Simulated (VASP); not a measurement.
# LiGd (Pm-3m) in VASP: density of states with PBE

Aim: the density of states of LiGd with PBE.

Program: VASP 6.6.1. These are calculated values, not measurements. Logs are shortened: lines on timing, memory, paths and dates and some standing lists are left out, and cuts for length are marked.

## Step 1: The cell of the first run

It takes space group Pm-3m (No. 221, cubic). The conventional cell has a = 3.750 Å, b = 3.750 Å, c = 3.750 Å, α = 90.00°, β = 90.00°, γ = 90.00°. Li (site symmetry m-3m) has 8 Gd at 3.25 Å and 6 Li at 3.75 Å within 4.3 Å. Within 4.3 Å of Gd (site symmetry m-3m) lie 8 Li at 3.25 Å and 6 Gd at 3.75 Å.

## Step 2: Density of states, PBE, collinear spin, ferromagnetic start

The input, POSCAR:

```
LiGd
1.0
    3.7499138130      0.0000000000      0.0000000000
    0.0000000000      3.7499138130      0.0000000000
    0.0000000000      0.0000000000      3.7499138130
Li Gd
1 1
Direct
    0.5000000000      0.5000000000      0.5000000000
    0.0000000000      0.0000000000      0.0000000000
```

The input, INCAR.step1:

```
SYSTEM = LiGd
  PREC = Accurate
  ENCUT = 520
  EDIFF = 1E-7
  ISMEAR = 0
  SIGMA = 0.1
  LREAL = .False.
  LASPH = .True.
  NELM = 150
  ALGO = Normal
  ISIF = 2
  LWAVE = .False.
  LCHARG = .True.
  ISPIN = 2
  MAGMOM = 0 7.96
  LMAXMIX = 6
  GGA = PE
  NBANDS = 22
```

The input, KPOINTS.step1:

```
regular mesh
0
Gamma
  16 16 16
  0 0 0
```

The input, INCAR.step2:

```
SYSTEM = LiGd
  PREC = Accurate
  ENCUT = 520
  EDIFF = 1E-7
  ISMEAR = -5
  SIGMA = 0.1
  LREAL = .False.
  LASPH = .True.
  NELM = 150
  ALGO = Normal
  ISIF = 2
  LWAVE = .False.
  LCHARG = .False.
  ISPIN = 2
  MAGMOM = 0 7.96
  LORBIT = 11
  LMAXMIX = 6
  GGA = PE
  NBANDS = 22
  NEDOS = 2001
  ICHARG = 11
```

The input, KPOINTS.step2:

```
regular mesh
0
Gamma
  24 24 24
  0 0 0
```

Potentials or basis: VASP PAW PBE potentials, release 64 (Li_sv, Gd).

Run with:

```console
> cat potpaw_PBE.64/Li_sv/POTCAR potpaw_PBE.64/Gd/POTCAR > POTCAR
> cp INCAR.step1 INCAR
> cp KPOINTS.step1 KPOINTS
> mpirun -np 1 vasp_std > vasp.out
> cp INCAR.step2 INCAR
> cp KPOINTS.step2 KPOINTS
> mpirun -np 1 vasp_std > vasp.out
```

OUTCAR:

```text
SYSTEM = LiGd
   PREC = Accurate
   ENCUT = 520
   EDIFF = 1E-7
   ISMEAR = -5
   LREAL = .False.
   LASPH = .True.
   NELM = 150
   ISIF = 2
   ISPIN = 2
   LORBIT = 11
   GGA = PE
   ICHARG = 11

 ion  position               nearest neighbor table
   1  0.500  0.500  0.500-
   2  0.000  0.000  0.000-

  LATTYP: Found a simple cubic cell.
 ALAT       =     3.7499138130

  Lattice vectors:

 A1 = (   3.7499138130,   0.0000000000,   0.0000000000)
 A2 = (   0.0000000000,   3.7499138130,   0.0000000000)
 A3 = (   0.0000000000,   0.0000000000,   3.7499138130)

Analysis of symmetry for initial positions (statically):
=====================================================================
 Subroutine PRICEL returns:
 Original cell was already a primitive cell.

 Routine SETGRP: Setting up the symmetry group for a
 simple cubic supercell.

 Subroutine GETGRP returns: Found 48 space group operations
 (whereof 48 operations were pure point group operations)
 out of a pool of 48 trial point group operations.

The static configuration has the point symmetry O_h .

Analysis of symmetry for dynamics (positions and initial velocities):
=====================================================================
 Subroutine PRICEL returns:
 Original cell was already a primitive cell.

 Routine SETGRP: Setting up the symmetry group for a
 simple cubic supercell.

 Subroutine GETGRP returns: Found 48 space group operations
 (whereof 48 operations were pure point group operations)
 out of a pool of 48 trial point group operations.

The dynamic configuration has the point symmetry O_h .

Analysis of structural, dynamic, and magnetic symmetry:
=====================================================================
 Subroutine PRICEL returns:
 Original cell was already a primitive cell.

 Routine SETGRP: Setting up the symmetry group for a
 simple cubic supercell.

 Subroutine GETGRP returns: Found 48 space group operations
 (whereof 48 operations were pure point group operations)
 out of a pool of 48 trial point group operations.

The overall configuration has the point symmetry O_h .

 Subroutine INISYM returns: Found 48 space group operations
 (whereof 48 operations are pure point group operations),
 and found     1 'primitive' translations

----------------------------------------------------------------------------------------

                                     Primitive cell

  volume of cell :      52.7307

  direct lattice vectors                    reciprocal lattice vectors
     3.749913813  0.000000000  0.000000000     0.266672796  0.000000000  0.000000000
     0.000000000  3.749913813  0.000000000     0.000000000  0.266672796  0.000000000
     0.000000000  0.000000000  3.749913813     0.000000000  0.000000000  0.266672796

  length of vectors
     3.749913813  3.749913813  3.749913813     0.266672796  0.266672796  0.266672796

  position of ions in fractional coordinates (direct lattice)
     0.500000000  0.500000000  0.500000000
     0.000000000  0.000000000  0.000000000

  ion indices of the primitive-cell ions
   primitive index   ion index
                 1           1
                 2           2

----------------------------------------------------------------------------------------

 KPOINTS: regular mesh

Automatic generation of k-mesh.
 Grid dimensions read from file:
 generate k-points for:   24   24   24

 Generating k-lattice:

  Cartesian coordinates                     Fractional coordinates (reciprocal lattice)
     0.011111366  0.000000000  0.000000000     0.041666667  0.000000000  0.000000000
     0.000000000  0.011111366  0.000000000     0.000000000  0.041666667  0.000000000
     0.000000000  0.000000000  0.011111366     0.000000000  0.000000000  0.041666667

  Length of vectors
     0.011111366  0.011111366  0.011111366

  Shift w.r.t. Gamma in fractional coordinates (k-lattice)
     0.000000000  0.000000000  0.000000000

 TETIRR: Found   6890 inequivalent tetrahedra from    82944

 Subroutine IBZKPT returns following result:
 ===========================================

 Found    455 irreducible k-points:

 Following reciprocal coordinates:
            Coordinates               Weight
  0.000000  0.000000  0.000000      1.000000
  0.041667  0.000000  0.000000      6.000000
  0.083333  0.000000  0.000000      6.000000
  0.125000  0.000000  0.000000      6.000000
  0.166667  0.000000  0.000000      6.000000
  0.208333  0.000000  0.000000      6.000000
[... 16 lines left out ...]
  0.416667  0.041667  0.000000     24.000000
  0.458333  0.041667  0.000000     24.000000
 [... further k-points ...]
   k-points           NKPTS =    455   k-points in BZ     NKDIM =    455   number of bands    NBANDS=     22
   number of dos      NEDOS =   2001   number of ions     NIONS =      2
   total plane-waves  NPLWV =  21952
   dimension x,y,z NGX =    28 NGY =   28 NGZ =   28
   dimension x,y,z NGXF=    56 NGYF=   56 NGZF=   56
   ions per type =               1   1
   NGX,Y,Z   is equivalent  to a cutoff of  12.41, 12.41, 12.41 a.u.
   NGXF,Y,Z  is equivalent  to a cutoff of  24.83, 24.83, 24.83 a.u.
 SYSTEM =  LiGd
   PREC   = accura    normal or accurate (medium, high low for compatibility)
   ISTART =      0    job   : 0-new  1-cont  2-samecut
   ICHARG =     11    charge: 1-file 2-atom 10-const
   ISPIN  =      2    spin polarized calculation?
   LNONCOLLINEAR =      F non collinear calculations
   LSORBIT =      F    spin-orbit coupling
   LASPH  =      T    aspherical Exc in radial PAW
   ENCUT  =  520.0 eV  38.22 Ry    6.18 a.u.   6.97  6.97  6.97*2*pi/ulx,y,z
   NELM   =    150;   NELMIN=  2; NELMDL=  0     # of ELM steps
   EDIFF  = 0.1E-06   stopping-criterion for ELM
   LREAL  =      F    real-space projection
   EDIFFG = 0.1E-05   stopping-criterion for IOM
   NSW    =      0    number of steps for IOM
   IBRION =     -1    ionic relax: 0-MD 1-quasi-New 2-CG
   NFREE  =      0    steps in history (QN), initial steepest desc. (CG)
   ISIF   =      2    stress and relaxation
   ISYM   =      2    0-nonsym 1-usesym 2-fastsym
   POTIM  = 0.5000    time-step for ionic-motion
   TEBEG  =    0.0;   TEEND  =   0.0 temperature during run
   PSTRESS=    0.0 pullay stress
   NELECT =      21.0000    total number of electrons
   NUPDOWN=      -1.0000    fix difference up-down
   EMIN   =  10.00;   EMAX   =-10.00  energy-range for DOS
   EFERMI =   0.00;   METHOD = LEGACY
   ISMEAR =    -5;   SIGMA  =   0.10  broadening in eV -4-tet -1-fermi 0-gaus
   EFERMI_NEDOS =   21; number of points for ismear=-14 and -15
   IALGO  =     38    algorithm
   IMIX   =      4    mixing-type and parameters
     AMIX     =   0.40;   BMIX     =  1.00
     AMIX_MAG =   1.60;   BMIX_MAG =  1.00
  volume/ion in A,a.u.               =      26.37       177.92
  Fermi-wavevector in a.u.,A,eV,Ry     =   1.204463  2.276104 19.738381  1.450730
  Thomas-Fermi vector in A             =   2.340187
   LORBIT       =     11    0 simple, 1 ext, 2 COOP (PROOUT), +10 PAW based schemes
   GGA     = PE    functional components
   LHFCALC =     F    Hartree Fock is set to
   AEXX    =    0.0000 exact exchange contribution
   IVDW    =     0    specifies the selected vdW correction
   LEPSILON=     F    determine dielectric tensor
   LRPA    =     F    only Hartree local field effects (RPA)
 spin polarized calculation
 Fermi weights with tetrahedron method with Bloechl corrections
  energy-cutoff  :      520.00
  volume of cell :       52.73
 maximum number of plane-waves:      1452
 NGX is ok and might be reduce to    28

 number of electron      20.9999972 magnetization       7.7253336

 Free energy of the ion-electron system (eV)
  ---------------------------------------------------
  ext. energy  EPLUGINS =         0.00000000
  ---------------------------------------------------
  free energy    TOTEN  =       -13.34885186 eV

  energy without entropy =      -13.34885186  energy(sigma->0) =      -13.34885186

 E-fermi :   2.0372     XC(G=0):  -8.9544

 val. band max:        2.0434539130   @ k =   0.4583   0.4167   0.2083
 cond. band min:       2.0327254403   @ k =   0.5000   0.5000   0.1667
 fundamental gap:     -0.0107284727
 Fermi energy:         2.0372291849

 spin component 1

 k-point     1 :       0.0000    0.0000    0.0000
  band No.  band energies     occupation
      1     -43.5924      1.00000
      2     -43.4097      1.00000
      3     -20.6610      1.00000
      4     -20.6610      1.00000
      5     -20.6610      1.00000
      6      -2.9224      1.00000
[... 14 lines left out ...]
     21       7.3591      0.00000
     22      13.2670      0.00000
[... 552 lines left out ...]
  band No.  band energies     occupation
      1     -43.5869      1.00000
      2     -43.4027      1.00000
      3     -20.9119      1.00000
      4     -20.6431      1.00000
      5     -20.6384      1.00000
      6      -2.9717      1.00000
[... 14 lines left out ...]
     21      11.3489      0.00000
     22      11.5877      0.00000

 [... further k-points ...]

 spin component 2

 k-point     1 :       0.0000    0.0000    0.0000
  band No.  band energies     occupation
      1     -43.5755      1.00000
      2     -40.1678      1.00000
      3     -18.2882      1.00000
      4     -18.2882      1.00000
      5     -18.2882      1.00000
      6      -1.8000      1.00000
[... 14 lines left out ...]
     21       7.8752      0.00000
     22      13.9298      0.00000
[... 552 lines left out ...]
  band No.  band energies     occupation
      1     -43.5749      1.00000
      2     -40.1528      1.00000
      3     -18.5932      1.00000
      4     -18.2649      1.00000
      5     -18.2591      1.00000
      6      -0.0136      1.00000
[... 14 lines left out ...]
     21      12.0730      0.00000
     22      12.2633      0.00000

 [... further k-points ...]

------------------------ aborting loop because EDIFF is reached ----------------------------------------

  FORCE on cell =-STRESS in cart. coord.  units (eV):
  Direction    XX          YY          ZZ          XY          YZ          ZX
  --------------------------------------------------------------------------------------
  -------------------------------------------------------------------------------------
  Total       -0.1730293     -0.1730293     -0.1730293     -0.0000000      0.0000000     -0.0000000
  in kB       -5.2573433     -5.2573433     -5.2573433     -0.0000000      0.0000000     -0.0000000
  external PRESSURE =      -5.2573433 kB  Pullay stress =       0.0000000 kB

 VOLUME and BASIS-vectors are now :
 -----------------------------------------------------------------------------
  energy-cutoff  :      520.00
  volume of cell :       52.73
      direct lattice vectors                 reciprocal lattice vectors
     3.749913813  0.000000000  0.000000000     0.266672796  0.000000000  0.000000000
     0.000000000  3.749913813  0.000000000     0.000000000  0.266672796  0.000000000
     0.000000000  0.000000000  3.749913813     0.000000000  0.000000000  0.266672796

 POSITION                                       TOTAL-FORCE (eV/Angst)
 -----------------------------------------------------------------------------------
      1.87496      1.87496      1.87496         0.000000      0.000000      0.000000
      0.00000      0.00000      0.00000         0.000000      0.000000      0.000000
 -----------------------------------------------------------------------------------
    total drift:                               -0.000000      0.000000      0.000000

  FREE ENERGIE OF THE ION-ELECTRON SYSTEM (eV)
  ---------------------------------------------------
  free  energy   TOTEN  =       -13.3488518596 eV

  energy  without entropy=      -13.3488518596  energy(sigma->0) =      -13.34885186

 total charge

# of ion       s       p       d       f       tot
--------------------------------------------------
    1        2.048   0.055   0.000   0.000   2.103
    2        2.065   5.571   0.524   7.000  15.159
--------------------------------------------------
tot          4.112   5.626   0.524   7.000  17.262

 magnetization (x)

# of ion       s       p       d       f       tot
--------------------------------------------------
    1        0.000   0.006   0.000   0.000   0.007
    2        0.007  -0.067   0.230   6.808   6.978
--------------------------------------------------
tot          0.007  -0.060   0.230   6.808   6.985
```

Wall time 25 min (1 thread of Intel Xeon Platinum 8259CL at 2.50GHz (Skylake/Cascade Lake), shared host); peak memory 0.88 GiB.

What came out:

```yaml
Net_moment: 7.73 μB per cell
Site_moments: Li +0.01; Gd +6.98 μB
Valence_electrons_inside_the_program's_atomic_spheres: Li 2.10; Gd 15.16
```

Levels at points of the mesh, in eV from the Fermi level:
Spin up:
| k point | band 12 | band 13 | band 14 | band 15 | band 16 | band 17 |
| --- | --- | --- | --- | --- | --- | --- |
| (0.00, 0.00, 0.00) | -4.94 | -4.50 | -0.52 | -0.52 | 3.75 | 3.75 |
| (0.50, 0.00, 0.00) | -4.92 | -2.80 | -0.76 | 0.08 | 1.55 | 1.55 |
| (0.50, 0.50, 0.00) | -4.91 | -1.48 | -0.48 | 0.73 | 0.73 | 2.27 |
| (0.50, 0.50, 0.50) | -4.92 | -1.17 | -1.17 | -1.17 | 4.60 | 4.60 |
Spin down:
| k point | band 4 | band 5 | band 6 | band 7 | band 8 | band 9 | band 10 | band 11 |
| --- | --- | --- | --- | --- | --- | --- | --- | --- |
| (0.00, 0.00, 0.00) | -20.33 | -20.33 | -3.84 | 0.39 | 0.39 | 0.39 | 0.43 | 0.43 |
| (0.50, 0.00, 0.00) | -20.30 | -20.30 | -2.03 | -0.23 | 0.31 | 0.41 | 0.41 | 0.43 |
| (0.50, 0.50, 0.00) | -20.60 | -20.27 | -0.89 | 0.25 | 0.25 | 0.41 | 0.42 | 0.42 |
| (0.50, 0.50, 0.50) | -20.56 | -20.56 | -0.55 | -0.55 | -0.55 | 0.33 | 0.42 | 0.42 |

Caveat: the cutoff is under 1.25 times the usual one of these potentials, so pressure, stress and relaxed cells hold a basis-set (Pulay) error; spin-orbit coupling is left out, which moves the levels of the heavy elements; without U or exact exchange the f levels are misplaced, which can close gaps and shift moments and volumes; tetrahedron occupations give inexact forces and stress in metals. The state reached can hang on the start; a lower one may exist.
